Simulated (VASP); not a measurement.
# BN in VASP: a series of runs

BN is run at these levels: PBE+D3(BJ); tasks: single point.

Program: VASP 6.6.1. These are calculated values, not measurements. Logs are shortened: lines on timing, memory, paths and dates and some standing lists are left out, and cuts for length are marked.

**1. The cell of the first run**

The cell holds a slab with vacuum, 2 atoms: a = 2.320 Å, b = 2.320 Å, c = 28.000 Å, α = 90.00°, β = 90.00°, γ = 120.00°.

**2. Single point, PBE+D3(BJ)**

File INCAR:

```
ALGO = Normal ; DIPOL = 0.5 0.5 0.500
EDIFF = 1E-6 ; ENCUT = 520
GGA = PE ; GGA_COMPAT = False
IDIPOL = 3 ; ISIF = 2
ISMEAR = 0 ; IVDW = 12
LASPH = True ; LCHARG = True
LDIPOL = True ; LELF = True
LREAL = False ; LVACPOTAV = True
LVHAR = True ; LWAVE = False
NBANDS = 11 ; NELM = 120
NELMDL = -8 ; PREC = Accurate
SIGMA = 0.02
```

File KPOINTS:

```
k-points
0
Gamma
  12 12 1
```

File POSCAR:

```
BN
1.0
    2.3200000000      0.0000000000      0.0000000000
   -1.1600000000      2.0091789368      0.0000000000
    0.0000000000      0.0000000000     28.0000000000
B N
1 1
Direct
    0.3333333333      0.6666666667      0.5076607143
    0.6666666667      0.3333333333      0.4923392857
```

Potentials or basis: VASP PAW PBE potentials, release 64 (B, N).

The run is started by

```bash
$ cat potpaw_PBE.64/B/POTCAR potpaw_PBE.64/N/POTCAR > POTCAR
$ mpirun -np 1 vasp_std > vasp.out
```

OUTCAR:

```text
EDIFF = 1E-6
   ENCUT = 520
   GGA = PE
   ISIF = 2
   ISMEAR = 0
   IVDW = 12
   LASPH = True
   LREAL = False
   NELM = 120
   NELMDL = -8
   PREC = Accurate
 IVDW          = 12

 ion  position               nearest neighbor table
   1  0.333  0.667  0.508-   2 1.41   2 1.41   2 1.41
   2  0.667  0.333  0.492-   1 1.41   1 1.41   1 1.41

  LATTYP: Found a hexagonal cell.
 ALAT       =     2.3200000000
 C/A-ratio  =    12.0689655172

  Lattice vectors:

 A1 = (   2.3200000000,   0.0000000000,   0.0000000000)
 A2 = (  -1.1600000000,   2.0091789368,   0.0000000000)
 A3 = (   0.0000000000,   0.0000000000,  28.0000000000)

Analysis of symmetry for initial positions (statically):
=====================================================================
 Subroutine PRICEL returns:
 Original cell was already a primitive cell.

 Routine SETGRP: Setting up the symmetry group for a
 hexagonal supercell.

 Subroutine GETGRP returns: Found  6 space group operations
 (whereof  6 operations were pure point group operations)
 out of a pool of 24 trial point group operations.

The static configuration has the point symmetry C_3v.

Analysis of symmetry for dynamics (positions and initial velocities):
=====================================================================
 Subroutine PRICEL returns:
 Original cell was already a primitive cell.

 Routine SETGRP: Setting up the symmetry group for a
 hexagonal supercell.

 Subroutine GETGRP returns: Found  6 space group operations
 (whereof  6 operations were pure point group operations)
 out of a pool of 24 trial point group operations.

The dynamic configuration has the point symmetry C_3v.

 Subroutine INISYM returns: Found  6 space group operations
 (whereof  6 operations are pure point group operations),
 and found     1 'primitive' translations

----------------------------------------------------------------------------------------

                                     Primitive cell

  volume of cell :     130.5163

  direct lattice vectors                    reciprocal lattice vectors
     2.320000000  0.000000000  0.000000000     0.431034483  0.248857875  0.000000000
    -1.160000000  2.009178937  0.000000000     0.000000000  0.497715749  0.000000000
     0.000000000  0.000000000 28.000000000     0.000000000  0.000000000  0.035714286

  length of vectors
     2.320000000  2.320000000 28.000000000     0.497715749  0.497715749  0.035714286

  position of ions in fractional coordinates (direct lattice)
     0.333333333  0.666666667  0.507660714
     0.666666667  0.333333333  0.492339286

  ion indices of the primitive-cell ions
   primitive index   ion index
                 1           1
                 2           2

----------------------------------------------------------------------------------------

 KPOINTS: k-points

Automatic generation of k-mesh.
 Grid dimensions read from file:
 generate k-points for:   12   12    1

 Generating k-lattice:

  Cartesian coordinates                     Fractional coordinates (reciprocal lattice)
     0.035919540  0.020738156  0.000000000     0.083333333  0.000000000  0.000000000
     0.000000000  0.041476312  0.000000000     0.000000000  0.083333333  0.000000000
     0.000000000  0.000000000  0.035714286     0.000000000  0.000000000  1.000000000

  Length of vectors
     0.041476312  0.041476312  0.035714286

  Shift w.r.t. Gamma in fractional coordinates (k-lattice)
     0.000000000  0.000000000  0.000000000

 Subroutine IBZKPT returns following result:
 ===========================================

 Found     19 irreducible k-points:

 Following reciprocal coordinates:
            Coordinates               Weight
  0.000000  0.000000  0.000000      1.000000
  0.083333  0.000000  0.000000      6.000000
  0.166667  0.000000  0.000000      6.000000
  0.250000  0.000000  0.000000      6.000000
  0.333333  0.000000  0.000000      6.000000
  0.416667  0.000000  0.000000      6.000000
[... 11 lines left out ...]
  0.333333  0.250000  0.000000     12.000000
  0.333333  0.333333  0.000000      2.000000
   k-points           NKPTS =     19   k-points in BZ     NKDIM =     19   number of bands    NBANDS=     11
   number of dos      NEDOS =    301   number of ions     NIONS =      2
   total plane-waves  NPLWV =  68040
   dimension x,y,z NGX =    18 NGY =   18 NGZ =  210
   dimension x,y,z NGXF=    36 NGYF=   36 NGZF=  420
   ions per type =               1   1
   NGX,Y,Z   is equivalent  to a cutoff of  12.90, 12.90, 12.47 a.u.
   NGXF,Y,Z  is equivalent  to a cutoff of  25.80, 25.80, 24.94 a.u.
 SYSTEM =  unknown system
   PREC   = accura    normal or accurate (medium, high low for compatibility)
   ISTART =      0    job   : 0-new  1-cont  2-samecut
   ICHARG =      2    charge: 1-file 2-atom 10-const
   ISPIN  =      1    spin polarized calculation?
   LNONCOLLINEAR =      F non collinear calculations
   LSORBIT =      F    spin-orbit coupling
   LASPH  =      T    aspherical Exc in radial PAW
   ENCUT  =  520.0 eV  38.22 Ry    6.18 a.u.   4.31  4.31 52.06*2*pi/ulx,y,z
   NELM   =    120;   NELMIN=  2; NELMDL= -8     # of ELM steps
   EDIFF  = 0.1E-05   stopping-criterion for ELM
   LREAL  =      F    real-space projection
   EDIFFG = 0.1E-04   stopping-criterion for IOM
   NSW    =      0    number of steps for IOM
   IBRION =     -1    ionic relax: 0-MD 1-quasi-New 2-CG
   NFREE  =      0    steps in history (QN), initial steepest desc. (CG)
   ISIF   =      2    stress and relaxation
   ISYM   =      2    0-nonsym 1-usesym 2-fastsym
   POTIM  = 0.5000    time-step for ionic-motion
   TEBEG  =    0.0;   TEEND  =   0.0 temperature during run
   PSTRESS=    0.0 pullay stress
   NELECT =       8.0000    total number of electrons
   NUPDOWN=      -1.0000    fix difference up-down
   EMIN   =  10.00;   EMAX   =-10.00  energy-range for DOS
   EFERMI =   0.00;   METHOD = LEGACY
   ISMEAR =     0;   SIGMA  =   0.02  broadening in eV -4-tet -1-fermi 0-gaus
   EFERMI_NEDOS =   21; number of points for ismear=-14 and -15
   IALGO  =     38    algorithm
   IMIX   =      4    mixing-type and parameters
     AMIX     =   0.40;   BMIX     =  1.00
     AMIX_MAG =   1.60;   BMIX_MAG =  1.00
  volume/ion in A,a.u.               =      65.26       440.38
  Fermi-wavevector in a.u.,A,eV,Ry     =   0.645481  1.219782  5.668804  0.416645
  Thomas-Fermi vector in A             =   1.713151
   LORBIT       =      0    0 simple, 1 ext, 2 COOP (PROOUT), +10 PAW based schemes
   GGA     = PE    functional components
   LHFCALC =     F    Hartree Fock is set to
   AEXX    =    0.0000 exact exchange contribution
   IVDW    =    12    specifies the selected vdW correction
   LEPSILON=     F    determine dielectric tensor
   LRPA    =     F    only Hartree local field effects (RPA)
 non-spin polarized calculation
 Gauss-broadening in eV      SIGMA  =   0.02
  energy-cutoff  :      520.00
  volume of cell :      130.52
 maximum number of plane-waves:      3603
 NGX is ok and might be reduce to    18
   NGX =  9   NGY =  9   NGZ =105

 dipolmoment           0.000000      0.000000      0.000000 electrons x Angstroem

 number of electron       7.9999998 magnetization

 dipolmoment           0.000000      0.000000     -0.077557 electrons x Angstroem

 Free energy of the ion-electron system (eV)
  ---------------------------------------------------
  ext. energy  EPLUGINS =         0.00000000
  ---------------------------------------------------
  free energy    TOTEN  =       -15.59432399 eV

  energy without entropy =      -15.59432399  energy(sigma->0) =      -15.59432399

 E-fermi :  -3.7668     XC(G=0):  -1.6512

 val. band max:       -3.8847226237   @ k =   0.0000   0.0000   0.0000
 cond. band min:      -2.1109962586   @ k =   0.0000   0.0000   0.0000
 fundamental gap:      1.7737263651
 Fermi energy:        -3.7668300442

 k-point     1 :       0.0000    0.0000    0.0000
  band No.  band energies     occupation
      1     -23.1748      2.00000
      2     -10.7569      2.00000
      3      -3.8847      2.00000
      4      -3.8847      2.00000
      5      -2.1110      0.00000
      6      -0.3134      0.00000
      7       0.2274      0.00000
      8       1.1552      0.00000
      9       2.1516      0.00000
     10       2.7132      0.00000
     11       2.9013      0.00000

 k-point     2 :       0.0833    0.0000    0.0000
  band No.  band energies     occupation
      1     -23.0093      2.00000
      2     -10.5559      2.00000
      3      -4.5962      2.00000
      4      -4.2129      2.00000
      5      -1.8781      0.00000
      6      -0.0582      0.00000
      7       0.4776      0.00000
      8       1.4041      0.00000
      9       2.4077      0.00000
     10       2.9565      0.00000
     11       3.1580      0.00000

 k-point     3 :       0.1667    0.0000    0.0000
  band No.  band energies     occupation
      1     -22.5191      2.00000
      2      -9.9752      2.00000
      3      -6.3319      2.00000
      4      -5.0000      2.00000
      5      -1.2703      0.00000
      6       0.7026      0.00000
      7       1.2203      0.00000
      8       2.1434      0.00000
      9       3.1751      0.00000
     10       3.6689      0.00000
     11       3.9279      0.00000
[... 197 lines left out ...]
 k-point    18 :       0.3333    0.2500    0.0000
  band No.  band energies     occupation
      1     -18.5403      2.00000
      2     -12.6567      2.00000
      3     -10.5269      2.00000
      4      -4.8634      2.00000
      5      -0.0644      0.00000
      6       6.3589      0.00000
      7       8.5614      0.00000
      8       9.3477      0.00000
      9       9.9769      0.00000
     10      10.8190      0.00000
     11      11.2402      0.00000

 k-point    19 :       0.3333    0.3333    0.0000
  band No.  band energies     occupation
      1     -18.2388      2.00000
      2     -12.4534      2.00000
      3     -11.3811      2.00000
      4      -4.5194      2.00000
      5      -0.0574      0.00000
      6       5.9844      0.00000
      7       9.7794      0.00000
      8      11.3839      0.00000
      9      11.6010      0.00000
     10      12.1064      0.00000
     11      12.2036      0.00000

------------------------ aborting loop because EDIFF is reached ----------------------------------------

 Edisp (eV)   -0.17134

 E8    (eV) :    -0.0548

  FORCE on cell =-STRESS in cart. coord.  units (eV):
  Direction    XX          YY          ZZ          XY          YZ          ZX
  --------------------------------------------------------------------------------------
  -------------------------------------------------------------------------------------
  Total       9.11470     9.11470    -2.45442     0.00000    -0.00000    -0.00000
  in kB     111.88923   111.88923   -30.12969     0.00000    -0.00000    -0.00000
  external pressure =       64.55 kB  Pullay stress =        0.00 kB

 VOLUME and BASIS-vectors are now :
 -----------------------------------------------------------------------------
  energy-cutoff  :      520.00
  volume of cell :      130.52
      direct lattice vectors                 reciprocal lattice vectors
     2.320000000  0.000000000  0.000000000     0.431034483  0.248857875  0.000000000
    -1.160000000  2.009178937  0.000000000     0.000000000  0.497715749  0.000000000
     0.000000000  0.000000000 28.000000000     0.000000000  0.000000000  0.035714286

 POSITION                                       TOTAL-FORCE (eV/Angst)
 -----------------------------------------------------------------------------------
     -0.00000      1.33945     14.21450        -0.000000      0.000000     -5.679937
      1.16000      0.66973     13.78550         0.000000     -0.000000      5.679937
 -----------------------------------------------------------------------------------
    total drift:                               -0.000000      0.000000     -0.000178

  FREE ENERGIE OF THE ION-ELECTRON SYSTEM (eV)
  ---------------------------------------------------
  free  energy   TOTEN  =       -15.7656610539 eV

  energy  without entropy=      -15.7656610539  energy(sigma->0) =      -15.76566105

 vacuum level on the upper side and lower side of the slab        -0.442         2.569
```

It took 40 s on 1 thread of AMD EPYC 7R13 (Zen 3), shared host; peak memory 0.22 GiB.

Results:

| Item | Value |
| --- | --- |
| Free energy | -15.7657 eV |
| Largest force | 5.680 eV/Å |
| Band gap on the k mesh | 1.77 eV |
| Dispersion energy per atom | -0.086 eV |

Forces on the atoms (eV/Å):
```
B    0.000  0.000 -5.680
N    0.000  0.000  5.680
```

**3. Single point, PBE+D3(BJ)**

File INCAR:

```
SYSTEM = BN
PREC     = Accurate       ! precision mode
ENCUT    = 520            ! plane-wave cutoff, eV
EDIFF    = 1E-6           ! SCF threshold, eV
ISMEAR   = 0              ! smearing method
SIGMA    = 0.02           ! smearing width, eV
LREAL    = .FALSE.        ! projectors in reciprocal space
LASPH    = .TRUE.         ! aspherical terms in the spheres
NELM     = 120            ! most SCF steps
ALGO     = Normal         ! electronic algorithm
ISIF     = 2              ! what is computed and relaxed
LWAVE    = .FALSE.        ! write WAVECAR
LCHARG   = .FALSE.        ! write CHGCAR
LDIPOL   = .TRUE.       
IDIPOL   = 3            
DIPOL    = 0.5 0.5 0.500
GGA      = PE             ! functional
IVDW     = 12             ! dispersion correction
NBANDS   = 11             ! bands
GGA_COMPAT= .FALSE.      
NELMDL   = -8
```

File KPOINTS:

```
regular mesh
0
G
  12 12 1
  0 0 0
```

File POSCAR:

```
BN
1.0
    2.3200000000      0.0000000000      0.0000000000
   -1.1600000000      2.0091789368      0.0000000000
    0.0000000000      0.0000000000     28.0000000000
B N
1 1
Direct
    0.3333333333      0.6666666667      0.5127500000
    0.6666666667      0.3333333333      0.4872500000
```

Potentials or basis: VASP PAW PBE potentials, release 64 (B, N).

The run is started by

```bash
$ cat potpaw_PBE.64/B/POTCAR potpaw_PBE.64/N/POTCAR > POTCAR
$ mpirun -np 1 vasp_std > vasp.out
```

OUTCAR:

```text
SYSTEM = BN
   PREC = Accurate
   ENCUT = 520
   EDIFF = 1E-6
   ISMEAR = 0
   LREAL = .FALSE.
   LASPH = .TRUE.
   NELM = 120
   ISIF = 2
   GGA = PE
   IVDW = 12
   NELMDL = -8
 IVDW          = 12

 ion  position               nearest neighbor table
   1  0.333  0.667  0.513-   2 1.52   2 1.52   2 1.52
   2  0.667  0.333  0.487-   1 1.52   1 1.52   1 1.52

  LATTYP: Found a hexagonal cell.
 ALAT       =     2.3200000000
 C/A-ratio  =    12.0689655172

  Lattice vectors:

 A1 = (   2.3200000000,   0.0000000000,   0.0000000000)
 A2 = (  -1.1600000000,   2.0091789368,   0.0000000000)
 A3 = (   0.0000000000,   0.0000000000,  28.0000000000)

Analysis of symmetry for initial positions (statically):
=====================================================================
 Subroutine PRICEL returns:
 Original cell was already a primitive cell.

 Routine SETGRP: Setting up the symmetry group for a
 hexagonal supercell.

 Subroutine GETGRP returns: Found  6 space group operations
 (whereof  6 operations were pure point group operations)
 out of a pool of 24 trial point group operations.

The static configuration has the point symmetry C_3v.
[... 176 lines left out ...]
      8       1.1578      0.00000
      9       2.0967      0.00000
     10       2.4763      0.00000
     11       2.8118      0.00000
[... 239 lines left out ...]
 k-point    19 :       0.3333    0.3333    0.0000
  band No.  band energies     occupation
      1     -18.1864      2.00000
      2     -11.8604      2.00000
      3     -11.6417      2.00000
      4      -5.8152      2.00000
      5      -1.6173      0.00000
      6       2.3928      0.00000
      7       6.8106      0.00000
      8      10.8471      0.00000
      9      11.2178      0.00000
     10      11.8414      0.00000
     11      12.4489      0.00000

------------------------ aborting loop because EDIFF is reached ----------------------------------------

 vacuum level on the upper side and lower side of the slab       (xc-potential included)        -1.232         1.214

 Edisp (eV)   -0.16996

 E8    (eV) :    -0.0543

  FORCE on cell =-STRESS in cart. coord.  units (eV):
  Direction    XX          YY          ZZ          XY          YZ          ZX
  --------------------------------------------------------------------------------------
  -------------------------------------------------------------------------------------
  Total       5.82188     5.82188    -5.66542     0.00000     0.00000     0.00000
  in kB      71.46758    71.46758   -69.54697     0.00000     0.00000     0.00000
  external pressure =       24.46 kB  Pullay stress =        0.00 kB

 VOLUME and BASIS-vectors are now :
 -----------------------------------------------------------------------------
  energy-cutoff  :      520.00
  volume of cell :      130.52
      direct lattice vectors                 reciprocal lattice vectors
     2.320000000  0.000000000  0.000000000     0.431034483  0.248857875  0.000000000
    -1.160000000  2.009178937  0.000000000     0.000000000  0.497715749  0.000000000
     0.000000000  0.000000000 28.000000000     0.000000000  0.000000000  0.035714286

 POSITION                                       TOTAL-FORCE (eV/Angst)
 -----------------------------------------------------------------------------------
     -0.00000      1.33945     14.35700        -0.000000     -0.000000     -7.912387
      1.16000      0.66973     13.64300         0.000000      0.000000      7.912387
 -----------------------------------------------------------------------------------
    total drift:                               -0.000000      0.000000      0.000003

  FREE ENERGIE OF THE ION-ELECTRON SYSTEM (eV)
  ---------------------------------------------------
  free  energy   TOTEN  =       -13.6392308458 eV

  energy  without entropy=      -13.6389289873  energy(sigma->0) =      -13.63907992

 vacuum level on the upper side and lower side of the slab        -0.034         2.460
```

OSZICAR:

```text
N       E                     dE             d eps       ncg     rms          rms(c)
DAV:   1     0.582756239900E+02    0.58276E+02   -0.32834E+03   450   0.514E+02
DAV:   2    -0.104969053621E+02   -0.68773E+02   -0.57497E+02   702   0.106E+02
DAV:   3    -0.158084565153E+02   -0.53116E+01   -0.53065E+01   567   0.430E+01
[... 17 lines left out ...]
DAV:  21    -0.134692483141E+02   -0.29380E-04   -0.23111E-06   473   0.360E-03    0.105E-03
DAV:  22    -0.134692612499E+02   -0.12936E-04   -0.90991E-07   516   0.275E-03    0.480E-04
DAV:  23    -0.134692664821E+02   -0.52322E-05   -0.22844E-07   494   0.107E-03    0.203E-04
DAV:  24    -0.134692689822E+02   -0.25001E-05   -0.95824E-08   513   0.524E-04    0.100E-04
DAV:  25    -0.134692699090E+02   -0.92679E-06   -0.25394E-08   499   0.241E-04
   1 F= -.13639231E+02 E0= -.13639080E+02  d E =-.301859E-03
```

stdout:

```text
POSCAR found type information on POSCAR B N
 POSCAR found :  2 types and       2 ions
 scaLAPACK will be used
 LDA part: xc-table for (Slater+PW92), standard interpolation
 POSCAR, INCAR and KPOINTS ok, starting setup
 FFT: planning ... GRIDC
 FFT: planning ... GRID_SOFT
 FFT: planning ... GRID
 WAVECAR not read
 entering main loop
```

Run time: 44 s. Hardware: 1 thread of AMD EPYC 7R13 (Zen 3), shared host; peak memory 0.21 GiB.

What came out:

- Free energy: -13.6392 eV
- Largest force: 7.912 eV/Å
- Band gap on the k mesh: zero (bands 4 and 5 overlap by 0.80 eV)
- Dispersion energy per atom: -0.085 eV

Forces on the atoms (eV/Å):
```
B    0.000  0.000 -7.912
N    0.000  0.000  7.912
```

Levels at points of the mesh, in eV from the Fermi level:
| k point | band 1 | band 2 | band 3 | band 4 | band 5 | band 6 | band 7 | band 8 | band 9 |
| --- | --- | --- | --- | --- | --- | --- | --- | --- | --- |
| (0.00, 0.00, 0.00) | -19.74 | -7.86 | -0.67 | 0.71 | 0.71 | 3.37 | 4.12 | 4.98 | 5.92 |
| (0.50, 0.00, 0.00) | -15.26 | -9.92 | -2.76 | -2.57 | 0.95 | 6.86 | 11.62 | 12.14 | 12.78 |
